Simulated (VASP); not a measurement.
# Li2Pt (P6/mmm) in VASP: further runs

The runs below take Li2Pt through single point, relaxation of cell and atoms, with LDA.

Everything below comes from runs of VASP 6.6.1. Logs are shortened: lines on timing, memory, paths and dates and some standing lists are left out, and cuts for length are marked.

### 1 The cell of the first run

Symmetry: P6/mmm, No. 191, hexagonal system. Conventional cell: a = 4.079 Å, b = 4.079 Å, c = 2.628 Å, α = 90.00°, β = 90.00°, γ = 120.00°. Within 3.1 Å of Li (site symmetry -6m2) lie 5 Li at 2.35 to 2.63 Å and 6 Pt at 2.70 Å. Within 3.5 Å of Pt (site symmetry 6/mmm) lie 2 Pt at 2.63 Å and 12 Li at 2.70 Å.

### 2 Single point, LDA

The input, INCAR:

```
PREC     = Accurate       # precision mode
ENCUT    = 520            # plane-wave cutoff, eV
EDIFF    = 1E-6           # SCF threshold, eV
ISMEAR   = 0              # smearing method
SIGMA    = 0.15           # smearing width, eV
LREAL    = F              # projectors in reciprocal space
LASPH    = T              # aspherical terms in the spheres
NELM     = 80             # most SCF steps
ALGO     = Normal         # electronic algorithm
ISIF     = 2              # what is computed and relaxed
LWAVE    = F              # write WAVECAR
LCHARG   = F              # write CHGCAR
NBANDS   = 15             # bands
```

The input, KPOINTS:

```
Automatic mesh
0
Gamma
  9 9 12
```

The input, POSCAR:

```
Li2Pt
1.0
    4.0785110126      0.0000000000      0.0000000000
   -2.0392555063      3.5320941465      0.0000000000
    0.0000000000      0.0000000000      2.6278601222
Li Pt
2 1
Direct
    0.3333333333      0.6666666667      0.5000000000
    0.6666666667      0.3333333333      0.5000000000
    0.0000000000      0.0000000000      0.0000000000
```

Potentials or basis: VASP PAW LDA potentials, release 64 (Li_sv, Pt).

Run with:

```sh
$ cat potpaw_LDA.64/Li_sv/POTCAR potpaw_LDA.64/Pt/POTCAR > POTCAR
$ mpirun -np 1 vasp_std > vasp.out
```

OUTCAR:

```text
PREC = Accurate
   ENCUT = 520
   EDIFF = 1E-6
   ISMEAR = 0
   LREAL = F
   LASPH = T
   NELM = 80
   ISIF = 2

 ion  position               nearest neighbor table
   1  0.333  0.667  0.500-   2 2.35   2 2.35   2 2.35   3 2.70   3 2.70   3 2.70   3 2.70   3 2.70
                             3 2.70
   2  0.667  0.333  0.500-   1 2.35   1 2.35   1 2.35   3 2.70   3 2.70   3 2.70   3 2.70   3 2.70
                             3 2.70
   3  0.000  0.000  0.000-   1 2.70   2 2.70   1 2.70   2 2.70   1 2.70   1 2.70   2 2.70   2 2.70
                             2 2.70   2 2.70   1 2.70   1 2.70

  LATTYP: Found a hexagonal cell.
 ALAT       =     4.0785110126
 C/A-ratio  =     0.6443185060

  Lattice vectors:

 A1 = (   4.0785110126,   0.0000000000,   0.0000000000)
 A2 = (  -2.0392555063,   3.5320941465,   0.0000000000)
 A3 = (   0.0000000000,   0.0000000000,   2.6278601222)

Analysis of symmetry for initial positions (statically):
=====================================================================
 Subroutine PRICEL returns:
 Original cell was already a primitive cell.

 Routine SETGRP: Setting up the symmetry group for a
 hexagonal supercell.

 Subroutine GETGRP returns: Found 24 space group operations
 (whereof 24 operations were pure point group operations)
 out of a pool of 24 trial point group operations.

The static configuration has the point symmetry D_6h.

Analysis of symmetry for dynamics (positions and initial velocities):
=====================================================================
 Subroutine PRICEL returns:
 Original cell was already a primitive cell.

 Routine SETGRP: Setting up the symmetry group for a
 hexagonal supercell.

 Subroutine GETGRP returns: Found 24 space group operations
 (whereof 24 operations were pure point group operations)
 out of a pool of 24 trial point group operations.

The dynamic configuration has the point symmetry D_6h.

 Subroutine INISYM returns: Found 24 space group operations
 (whereof 24 operations are pure point group operations),
 and found     1 'primitive' translations

----------------------------------------------------------------------------------------

                                     Primitive cell

  volume of cell :      37.8561

  direct lattice vectors                    reciprocal lattice vectors
     4.078511013  0.000000000  0.000000000     0.245187520  0.141559081  0.000000000
    -2.039255506  3.532094146  0.000000000     0.000000000  0.283118161  0.000000000
     0.000000000  0.000000000  2.627860122     0.000000000  0.000000000  0.380537758

  length of vectors
[... 97 lines left out ...]
   EMIN   =  10.00;   EMAX   =-10.00  energy-range for DOS
   EFERMI =   0.00;   METHOD = LEGACY
   ISMEAR =     0;   SIGMA  =   0.15  broadening in eV -4-tet -1-fermi 0-gaus
   EFERMI_NEDOS =   21; number of points for ismear=-14 and -15
   IALGO  =     38    algorithm
   IMIX   =      4    mixing-type and parameters
     AMIX     =   0.40;   BMIX     =  1.00
     AMIX_MAG =   1.60;   BMIX_MAG =  1.00
  volume/ion in A,a.u.               =      12.62        85.16
  Fermi-wavevector in a.u.,A,eV,Ry     =   1.228578  2.321676 20.536691  1.509404
  Thomas-Fermi vector in A             =   2.363498
   LORBIT       =      0    0 simple, 1 ext, 2 COOP (PROOUT), +10 PAW based schemes
   GGA     = CA    functional components
   LHFCALC =     F    Hartree Fock is set to
   AEXX    =    0.0000 exact exchange contribution
   IVDW    =     0    specifies the selected vdW correction
   LEPSILON=     F    determine dielectric tensor
   LRPA    =     F    only Hartree local field effects (RPA)
 non-spin polarized calculation
 Gauss-broadening in eV      SIGMA  =   0.15
  energy-cutoff  :      520.00
  volume of cell :       37.86
 maximum number of plane-waves:      1048
   NGX = 15   NGY = 15   NGZ =  9

 number of electron      15.9999999 magnetization

 Free energy of the ion-electron system (eV)
  ---------------------------------------------------
  ext. energy  EPLUGINS =         0.00000000
  ---------------------------------------------------
  free energy    TOTEN  =       -13.18050060 eV

  energy without entropy =      -13.16609778  energy(sigma->0) =      -13.17329919

 E-fermi :   5.6335     XC(G=0): -10.7487

 val. band max:        5.6259079140   @ k =   0.2222   0.2222   0.0833
 cond. band min:       5.6429966024   @ k =   0.2222   0.2222   0.4167
 fundamental gap:      0.0170886884
 Fermi energy:         5.6334672984

 k-point     1 :       0.0000    0.0000    0.0000
  band No.  band energies     occupation
      1     -38.9990      2.00000
      2     -38.8481      2.00000
      3      -1.2096      2.00000
      4       1.0204      2.00000
      5       2.1242      2.00000
      6       2.1242      2.00000
      7       4.9818      2.00000
      8       4.9818      2.00000
      9       9.7069      0.00000
     10       9.7069      0.00000
     11      12.4154      0.00000
     12      12.4154      0.00000
     13      15.2327      0.00000
     14      16.6913      0.00000
[... 401 lines left out ...]
      2     -38.9205      2.00000
      3      -0.2215      2.00000
      4       2.5424      2.00000
      5       2.5424      2.00000
      6       2.5936      2.00000
      7       4.1834      2.00000
      8       4.1834      2.00000
      9       5.7184      0.42355
     10       5.7184      0.42355
     11      14.4556      0.00000
     12      17.2032      0.00000
     13      17.2032      0.00000
     14      20.7730      0.00000
     15      20.7730      0.00000

 [... further k-points ...]

------------------------ aborting loop because EDIFF is reached ----------------------------------------

  FORCE on cell =-STRESS in cart. coord.  units (eV):
  Direction    XX          YY          ZZ          XY          YZ          ZX
  --------------------------------------------------------------------------------------
  -------------------------------------------------------------------------------------
  Total        0.0077317      0.0077317      0.0650381      0.0000000     -0.0000000      0.0000000
  in kB        0.3272280      0.3272280      2.7525952      0.0000000     -0.0000000      0.0000000
  external PRESSURE =       1.1356838 kB  Pullay stress =       0.0000000 kB

 VOLUME and BASIS-vectors are now :
 -----------------------------------------------------------------------------
  energy-cutoff  :      520.00
  volume of cell :       37.86
      direct lattice vectors                 reciprocal lattice vectors
     4.078511013  0.000000000  0.000000000     0.245187520  0.141559081  0.000000000
    -2.039255506  3.532094146  0.000000000     0.000000000  0.283118161  0.000000000
     0.000000000  0.000000000  2.627860122     0.000000000  0.000000000  0.380537758

 POSITION                                       TOTAL-FORCE (eV/Angst)
 -----------------------------------------------------------------------------------
     -0.00000      2.35473      1.31393        -0.000000      0.000000      0.000000
      2.03926      1.17736      1.31393         0.000000     -0.000000     -0.000000
      0.00000      0.00000      0.00000         0.000000      0.000000      0.000000
 -----------------------------------------------------------------------------------
    total drift:                                0.000000      0.000000      0.000000

  FREE ENERGIE OF THE ION-ELECTRON SYSTEM (eV)
  ---------------------------------------------------
  free  energy   TOTEN  =       -13.1805005994 eV

  energy  without entropy=      -13.1660977801  energy(sigma->0) =      -13.17329919
```

OSZICAR:

```text
N       E                     dE             d eps       ncg     rms          rms(c)
DAV:   1     0.743901411958E+02    0.74390E+02   -0.72438E+03  2584   0.111E+03
DAV:   2    -0.639282955006E+01   -0.80783E+02   -0.73558E+02  3017   0.241E+02
DAV:   3    -0.139039186998E+02   -0.75111E+01   -0.73208E+01  4839   0.484E+01
DAV:   4    -0.140040604540E+02   -0.10014E+00   -0.10000E+00  2780   0.805E+00
DAV:   5    -0.140053002984E+02   -0.12398E-02   -0.12397E-02  3584   0.706E-01    0.825E+00
DAV:   6    -0.134187336790E+02    0.58657E+00   -0.28836E+00  2681   0.147E+01    0.283E+00
DAV:   7    -0.132003595993E+02    0.21837E+00   -0.34709E-01  2709   0.536E+00    0.107E+00
DAV:   8    -0.131835640551E+02    0.16796E-01   -0.21102E-02  3430   0.103E+00    0.505E-01
DAV:   9    -0.131804764708E+02    0.30876E-02   -0.81787E-03  3302   0.747E-01    0.965E-02
DAV:  10    -0.131804985770E+02   -0.22106E-04   -0.14519E-04  3305   0.958E-02    0.225E-02
DAV:  11    -0.131805007645E+02   -0.21875E-05   -0.71630E-06  3582   0.201E-02    0.316E-03
DAV:  12    -0.131805005994E+02    0.16513E-06   -0.29351E-07  2297   0.492E-03
   1 F= -.13180501E+02 E0= -.13173299E+02  d E =-.144028E-01
```

stdout:

```text
POSCAR found type information on POSCAR LiPt
 POSCAR found :  2 types and       3 ions
 scaLAPACK will be used
 LDA part: xc-table for (Slater(with rela. corr.)+CA(PZ))
 , standard interpolation
 POSCAR, INCAR and KPOINTS ok, starting setup
 FFT: planning ... GRIDC
 FFT: planning ... GRID_SOFT
 FFT: planning ... GRID
 WAVECAR not read
 entering main loop
```

Wall time 15 s (1 thread of Intel Xeon 6975P-C (Granite Rapids), shared host); peak memory 0.16 GiB.

Results:

```yaml
Free_energy: -13.1805 eV
Band_gap_on_the_k_mesh: zero (bands 8 and 9 overlap by 1.83 eV)
```

Caveat: the cutoff is under 1.25 times the usual one of these potentials, so pressure, stress and relaxed cells hold a basis-set (Pulay) error; spin-orbit coupling is left out, which moves the levels of the heavy elements.

(Continued in part 2 of 2.)
